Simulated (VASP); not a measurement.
## CrPbF3: single point with PBE

CrPbF3:

```
Pb F Cr
1.0
     4.75825    0.00000    0.00000
     0.00000    4.75825    0.00000
     0.00000    0.00000    4.75825
Pb F Cr
1 3 1
Cartesian
  0.0000 0.0000 0.0000
  2.3791 0.0000 0.0000
  0.0000 2.3791 0.0000
  0.0000 0.0000 2.3791
  2.3791 2.3791 2.3791
```

```yaml
Program: VASP 6.6.1
Task: single point
Functional: PBE
Potentials_or_basis: VASP PAW PBE potentials, release 64 (Pb_d, F, Cr_pv)
Cutoff: 600 eV
k_mesh: 4 × 4 × 4
Occupations: methfessel-paxton, width 0.0791 eV
Spin: no spin polarisation
```

- Pressure: -0.2 GPa
- Band gap on the k mesh: zero (an odd number of electrons rules out a gap without spin polarisation)

Levels at points of the mesh, in eV from the Fermi level:
| k point | band 21 | band 22 | band 23 | band 24 | band 25 | band 26 |
| --- | --- | --- | --- | --- | --- | --- |
| (0.00, 0.00, 0.00) | -4.27 | -0.37 | -0.24 | -0.24 | 0.02 | 0.02 |
| (0.50, 0.00, 0.00) | -2.41 | -0.22 | -0.12 | 0.03 | 0.08 | 0.08 |
| (0.50, 0.50, 0.00) | -1.24 | -0.07 | 0.00 | 0.06 | 0.08 | 0.08 |
| (0.50, 0.50, 0.50) | -0.25 | -0.15 | -0.15 | -0.15 | 0.03 | 0.03 |

It took 81 s on 1 thread of Intel(R) Xeon(R) Processor (Emerald Rapids) (shared host), peak memory 0.27 GiB.

Caveat: spin-orbit coupling is left out, which moves the levels of the heavy elements; an odd number of electrons without spin polarisation forces a metal; a magnetic or distorted state may lie lower; the run has no spin polarisation; semilocal functionals often make such compounds metallic where correlation or magnetic order opens a gap, which also shifts bond lengths. With open d or f shells a metallic result of PBE can be an artefact of self-interaction; +U or a hybrid may open a gap.
